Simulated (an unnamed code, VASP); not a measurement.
# One calculation of Si2Mo, two programs

```
CELL_PARAMETERS angstrom
-1.62106 1.62106 3.98222
1.62106 -1.62106 3.98222
1.62106 1.62106 -3.98222
ATOMIC_POSITIONS crystal
Mo 0.00000 0.00000 0.00000
Si 0.66700 0.66700 0.00000
Si 0.33300 0.33300 0.00000
```

Alike in both runs: task single point; functional r2SCAN; dispersion D3(BJ); k mesh 12 × 12 × 12; occupations fermi-dirac, width 0.05 eV; no spin polarisation.

```csv
,VASP,unnamed code
version,VASP 6.6.1,unnamed code
potentials or method,"VASP PAW PBE potentials, release 64 (Mo_sv, Si)",unnamed-code PAW
plane-wave cutoff (eV),520,500
valence electrons in the cell,22,22
```

|  | VASP | unnamed code | unnamed code less VASP |
| --- | --- | --- | --- |
| gap on the k mesh at the Fermi level (eV) | none | none | - |
| pressure (GPa) | -11.9 | -12.2 | -0.33 |
| traceless stress, the component that is largest in VASP (GPa) | -2.49 | -2.48 | +0.013 |
| rms of the force components (eV/Å) | 0.197 | 0.200 | +0.0035 |

VASP's potentials were made for PBE, not for r2SCAN. Atom by atom the forces differ by 0.004 eV/Å (rms over components). A gap of «none» marks a metal or a gap that the smearing closes.

Run times:

- unnamed code: 7 s of wall time on 2 threads of an Arm Neoverse V1, started by `dft run input.yaml --threads 2 --pin off --max-ram 5120MiB --backend cpu --events-out ev --progress --plain --runs-dir out`.

Each run was timed once on a host shared with other jobs, which can slow it. A run may also have computed things that aren't shown. The unnamed code was a development build. These times show the scale of the cost.
